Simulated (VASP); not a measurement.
# HfO2 in VASP: a series of runs

The runs below take HfO2 through single point, with HSE06.

Program: VASP 6.6.1. These are calculated values, not measurements. Logs are shortened: lines on timing, memory, paths and dates and some standing lists are left out, and cuts for length are marked.

## Step 1: The cell of the first run

The structure is cubic, space group Fm-3m (No. 225). Conventional cell: a = 5.186 Å, b = 5.186 Å, c = 5.186 Å, α = 90.00°, β = 90.00°, γ = 90.00°. Within 3.0 Å of Hf (site symmetry m-3m) lie 8 O at 2.25 Å. Within 3.0 Å of O (site symmetry -43m) lie 4 Hf at 2.25 Å and 6 O at 2.59 Å.

## Step 2: Single point, HSE06 (strain +2.5%)

POSCAR reads:

```
HfO2
1.0
    0.0000000000      2.5931706045      2.5931706045
    2.5931706045      0.0000000000      2.5931706045
    2.5931706045      2.5931706045      0.0000000000
Hf O
1 2
Direct
    0.0000000000      0.0000000000      0.0000000000
    0.2500000000      0.2500000000      0.2500000000
    0.7500000000      0.7500000000      0.7500000000
```

INCAR.step1 reads:

```
PREC = Accurate ; ENCUT = 520
EDIFF = 1E-5 ; ISMEAR = 0
SIGMA = 0.01 ; LREAL = F
LASPH = T ; NELM = 100
ALGO = Normal ; ISIF = 2
LWAVE = T ; LCHARG = F
GGA = PE ; NBANDS = 18
```

INCAR.step2 reads:

```
PREC = Accurate ; ENCUT = 520
EDIFF = 1E-6 ; ISMEAR = 0
SIGMA = 0.01 ; LREAL = F
LASPH = T ; NELM = 100
ALGO = Normal ; ISIF = 2
LWAVE = F ; LCHARG = F
GGA = PE ; LHFCALC = T
HFSCREEN = 0.2079 ; PRECFOCK = Normal
ISTART = 1 ; NBANDS = 18
```

KPOINTS reads:

```
Automatic mesh
0
Gamma
  6 6 6
```

Potentials or basis: VASP PAW PBE potentials, release 64 (Hf_pv, O).

On the command line:

```sh
cat potpaw_PBE.64/Hf_pv/POTCAR potpaw_PBE.64/O/POTCAR > POTCAR
cp INCAR.step1 INCAR
mpirun -np 1 vasp_std > vasp.out
cp INCAR.step2 INCAR
mpirun -np 1 vasp_std > vasp.out
```

OUTCAR:

```text
PREC = Accurate
   ENCUT = 520
   EDIFF = 1E-6
   ISMEAR = 0
   LREAL = F
   LASPH = T
   NELM = 100
   ISIF = 2
   GGA = PE
   LHFCALC = T
   HFSCREEN = 0.2079
   PRECFOCK = Normal
   ISTART = 1

 ion  position               nearest neighbor table
   1  0.000  0.000  0.000-   3 2.25   3 2.25   3 2.25   2 2.25   3 2.25   2 2.25   2 2.25   2 2.25

   2  0.250  0.250  0.250-   1 2.25   1 2.25   1 2.25   1 2.25
   3  0.750  0.750  0.750-   1 2.25   1 2.25   1 2.25   1 2.25

  LATTYP: Found a face centered cubic cell.
 ALAT       =     5.1863412090

  Lattice vectors:

 A1 = (   0.0000000000,   2.5931706045,   2.5931706045)
 A2 = (   2.5931706045,   0.0000000000,   2.5931706045)
 A3 = (   2.5931706045,   2.5931706045,   0.0000000000)

Analysis of symmetry for initial positions (statically):
=====================================================================
 Subroutine PRICEL returns:
 Original cell was already a primitive cell.

 Routine SETGRP: Setting up the symmetry group for a
 face centered cubic supercell.

 Subroutine GETGRP returns: Found 48 space group operations
 (whereof 48 operations were pure point group operations)
 out of a pool of 48 trial point group operations.

The static configuration has the point symmetry O_h .

Analysis of symmetry for dynamics (positions and initial velocities):
=====================================================================
 Subroutine PRICEL returns:
 Original cell was already a primitive cell.

 Routine SETGRP: Setting up the symmetry group for a
 face centered cubic supercell.

 Subroutine GETGRP returns: Found 48 space group operations
 (whereof 48 operations were pure point group operations)
 out of a pool of 48 trial point group operations.

The dynamic configuration has the point symmetry O_h .

 Subroutine INISYM returns: Found 48 space group operations
 (whereof 48 operations are pure point group operations),
 and found     1 'primitive' translations

----------------------------------------------------------------------------------------

                                     Primitive cell

  volume of cell :      34.8757

  direct lattice vectors                    reciprocal lattice vectors
[... 84 lines left out ...]
   IBRION =     -1    ionic relax: 0-MD 1-quasi-New 2-CG
   NFREE  =      0    steps in history (QN), initial steepest desc. (CG)
   ISIF   =      2    stress and relaxation
   ISYM   =      3    0-nonsym 1-usesym 2-fastsym
   POTIM  = 0.5000    time-step for ionic-motion
   TEBEG  =    0.0;   TEEND  =   0.0 temperature during run
   PSTRESS=    0.0 pullay stress
   NELECT =      22.0000    total number of electrons
   NUPDOWN=      -1.0000    fix difference up-down
   EMIN   =  10.00;   EMAX   =-10.00  energy-range for DOS
   EFERMI =   0.00;   METHOD = LEGACY
   ISMEAR =     0;   SIGMA  =   0.01  broadening in eV -4-tet -1-fermi 0-gaus
   EFERMI_NEDOS =   21; number of points for ismear=-14 and -15
   IALGO  =     38    algorithm
   IMIX   =      1    mixing-type and parameters
     AMIX     =   0.40;   BMIX     =  1.00
     AMIX_MAG =   1.60;   BMIX_MAG =  1.00
  volume/ion in A,a.u.               =      11.63        78.45
  Fermi-wavevector in a.u.,A,eV,Ry     =   1.404024  2.653221 26.820952  1.971284
  Thomas-Fermi vector in A             =   2.526627
   LORBIT       =      0    0 simple, 1 ext, 2 COOP (PROOUT), +10 PAW based schemes
   GGA     = PE    functional components
   LHFCALC =     T    Hartree Fock is set to
   PRECFOCK=normal    Normal, Fast or Accurate (Low or Medium for compatibility)
   ENCUT4O =  -1.0   cutoff for four orbital integrals eV
   NKREDX  =     1    reduce k-point grid by
   NKREDY  =     1    reduce k-point grid by
   NKREDZ  =     1    reduce k-point grid by
   AEXX    =    0.2500 exact exchange contribution
   HFSCREEN=    0.2079 screening length (either q_TF or 0.3 A-1)
   HFSCREENC=   0.2079 screening length for correlation (either q_TF or 0.3 A-1)
   ENCUTFOCK=  -1.0 apply spherical cutoff to Coloumb kernel
   IVDW    =     0    specifies the selected vdW correction
   LEPSILON=     F    determine dielectric tensor
   LRPA    =     F    only Hartree local field effects (RPA)
 non-spin polarized calculation
 Gauss-broadening in eV      SIGMA  =   0.01
  energy-cutoff  :      520.00
  volume of cell :       34.88
 maximum number of plane-waves:       960
  NGX = 24; NGY = 24; NGZ = 24

 number of electron      21.9999997 magnetization

 Free energy of the ion-electron system (eV)
  ---------------------------------------------------
  ext. energy  EPLUGINS =         0.00000000
  ---------------------------------------------------
  free energy    TOTEN  =       -36.04396914 eV

  energy without entropy =      -36.04396914  energy(sigma->0) =      -36.04396914

 E-fermi :   2.8373     XC(G=0):  -9.4156

 val. band max:        2.6947182783   @ k =   0.5000   0.5000   0.0000
 cond. band min:       7.8207907154   @ k =   0.5000   0.5000   0.0000
 fundamental gap:      5.1260724371
 Fermi energy:         2.8372898383

 k-point     1 :       0.0000    0.0000    0.0000
  band No.  band energies     occupation
      1     -28.8748      2.00000
      2     -28.8748      2.00000
      3     -28.8748      2.00000
      4     -17.3327      2.00000
      5     -14.4769      2.00000
      6      -2.6604      2.00000
[... 313 lines left out ...]
      5     -15.4388      2.00000
      6      -3.2190      2.00000
[... 10 lines left out ...]
     17      17.0059      0.00000
     18      17.9063      0.00000

------------------------ aborting loop because EDIFF is reached ----------------------------------------

  FORCE on cell =-STRESS in cart. coord.  units (eV):
  Direction    XX          YY          ZZ          XY          YZ          ZX
  --------------------------------------------------------------------------------------
  -------------------------------------------------------------------------------------
  Total       -4.7169712     -4.7169712     -4.7169712      0.0000000      0.0000000      0.0000000
  in kB     -216.6958252   -216.6958252   -216.6958252      0.0000000      0.0000000      0.0000000
  external PRESSURE =    -216.6958252 kB  Pullay stress =       0.0000000 kB

 VOLUME and BASIS-vectors are now :
 -----------------------------------------------------------------------------
  energy-cutoff  :      520.00
  volume of cell :       34.88
      direct lattice vectors                 reciprocal lattice vectors
     0.000000000  2.593170605  2.593170605    -0.192814155  0.192814155  0.192814155
     2.593170605  0.000000000  2.593170605     0.192814155 -0.192814155  0.192814155
     2.593170605  2.593170605  0.000000000     0.192814155  0.192814155 -0.192814155

 POSITION                                       TOTAL-FORCE (eV/Angst)
 -----------------------------------------------------------------------------------
      0.00000      0.00000      0.00000        -0.000000     -0.000000      0.000000
      1.29659      1.29659      1.29659        -0.000000     -0.000000     -0.000000
      3.88976      3.88976      3.88976         0.000000      0.000000      0.000000
 -----------------------------------------------------------------------------------
    total drift:                               -0.000000     -0.000000     -0.000000

  FREE ENERGIE OF THE ION-ELECTRON SYSTEM (eV)
  ---------------------------------------------------
  free  energy   TOTEN  =       -36.0439691356 eV

  energy  without entropy=      -36.0439691356  energy(sigma->0) =      -36.04396914
```

OSZICAR.step1:

```text
N       E                     dE             d eps       ncg     rms          rms(c)
DAV:   1     0.928731166529E+02    0.92873E+02   -0.12761E+04   576   0.120E+03
DAV:   2    -0.320450362037E+02   -0.12492E+03   -0.12079E+03   746   0.293E+02
DAV:   3    -0.360462898773E+02   -0.40013E+01   -0.39890E+01   668   0.462E+01
DAV:   4    -0.360685834733E+02   -0.22294E-01   -0.22285E-01   710   0.386E+00
DAV:   5    -0.360687318017E+02   -0.14833E-03   -0.14833E-03   650   0.295E-01    0.415E+01
DAV:   6    -0.303250688989E+02    0.57437E+01   -0.21505E+01   586   0.318E+01    0.376E+01
DAV:   7    -0.301950964258E+02    0.12997E+00   -0.72277E-01   646   0.690E+00    0.275E+01
DAV:   8    -0.301776007461E+02    0.17496E-01   -0.45037E-01   608   0.588E+00    0.106E+01
DAV:   9    -0.301423093101E+02    0.35291E-01   -0.94397E-02   604   0.264E+00    0.280E+00
DAV:  10    -0.301428754412E+02   -0.56613E-03   -0.39355E-03   646   0.473E-01    0.108E-01
DAV:  11    -0.301428790765E+02   -0.36353E-05   -0.23223E-04   678   0.119E-01    0.256E-01
DAV:  12    -0.301428983731E+02   -0.19297E-04   -0.53663E-05   626   0.487E-02    0.242E-02
DAV:  13    -0.301428993340E+02   -0.96082E-06   -0.15610E-06   412   0.928E-03
   1 F= -.30142899E+02 E0= -.30142899E+02  d E =-.160462E-14
```

Run time: 72 min. Hardware: 1 thread of Oxide Virtual Turin-like, shared host; peak memory 0.25 GiB.

Results:

| Item | Value |
| --- | --- |
| Free energy | -36.0440 eV |
| Pressure | -21.7 GPa |
| Band gap on the k mesh | 5.13 eV |

Caveat: the cell differs from its parent crystal (strain +2.5%); the cell stands under tension; the PAW data sets were made with another functional, which shifts forces and pressure a little; spin-orbit coupling is left out, which moves the levels of the heavy elements. A k mesh can miss the band edges.

## Step 3: Single point, HSE06 (epitaxial xy strain -2.4%)

POSCAR reads:

```
HfO2
1.0
    0.0000000000      2.4692406722      2.5525353421
    2.4692406722      0.0000000000      2.5525353421
    2.4692406722      2.4692406722      0.0000000000
Hf O
1 2
Direct
    0.0000000000      0.0000000000      0.0000000000
    0.2500000000      0.2500000000      0.2500000000
    0.7500000000      0.7500000000      0.7500000000
```

INCAR.step1 reads:

```
  PREC = Accurate
  ENCUT = 520
  EDIFF = 1E-5
  ISMEAR = 0
  SIGMA = 0.01
  LREAL = False
  LASPH = True
  NELM = 100
  ALGO = Normal
  ISIF = 2
  LWAVE = True
  LCHARG = False
  NBANDS = 18
  GGA = PE
  KPAR = 4
```

INCAR.step2 reads:

```
  PREC = Accurate
  ENCUT = 520
  EDIFF = 1E-7
  ISMEAR = 0
  SIGMA = 0.01
  LREAL = False
  LASPH = True
  NELM = 100
  ALGO = Normal
  ISIF = 2
  LWAVE = False
  LCHARG = False
  GGA = PE
  LHFCALC = True
  HFSCREEN = 0.2079
  PRECFOCK = Normal
  NBANDS = 18
  ISTART = 1
  KPAR = 4
```

KPOINTS reads:

```
regular mesh
0
Gamma
  6 6 6
```

Potentials or basis: VASP PAW PBE potentials, release 64 (Hf_pv, O).

On the command line:

```sh
cat potpaw_PBE.64/Hf_pv/POTCAR potpaw_PBE.64/O/POTCAR > POTCAR
cp INCAR.step1 INCAR
mpirun -np 4 vasp_std > vasp.out
cp INCAR.step2 INCAR
mpirun -np 4 vasp_std > vasp.out
```

It took 43 min on 4 MPI ranks of Oxide Virtual Turin-like, shared host; peak memory 0.24 GiB.

Results (log left out):

```
Free energy            : -36.2218 eV
Pressure               : 5.6 GPa
Band gap on the k mesh : 5.19 eV (least direct gap 5.30 eV)
```

Stress tensor (GPa, compression positive):
```
11.48  0.00  0.00
 0.00 11.48  0.00
 0.00  0.00 -6.10
```

Levels at points of the mesh, in eV from the valence-band top:
| k point | band 7 | band 8 | band 9 | band 10 | band 11 | band 12 | band 13 | band 14 | band 15 | band 16 |
| --- | --- | --- | --- | --- | --- | --- | --- | --- | --- | --- |
| (0.00, 0.00, 0.00) | -6.24 | -6.17 | -1.12 | -0.67 | -0.67 | 5.19 | 5.65 | 7.73 | 12.82 | 12.85 |
| (0.50, 0.00, 0.00) | -4.93 | -3.50 | -3.19 | -2.21 | -2.19 | 6.21 | 6.38 | 8.97 | 10.72 | 11.64 |
| (0.50, 0.50, 0.00) | -4.02 | -4.02 | -1.74 | -1.74 | -0.37 | 5.34 | 7.39 | 8.21 | 10.01 | 10.01 |
| (0.50, 0.00, 0.50) | -4.16 | -3.91 | -2.22 | -1.59 | 0.00 | 5.30 | 7.43 | 8.80 | 10.12 | 10.43 |

Caveat: the cell differs from its parent crystal (epitaxial xy strain -2.4%); the stress differs along the axes, from -6 to 11 GPa; the PAW data sets were made with another functional, which shifts forces and pressure a little; spin-orbit coupling is left out, which moves the levels of the heavy elements. A k mesh can miss the band edges.
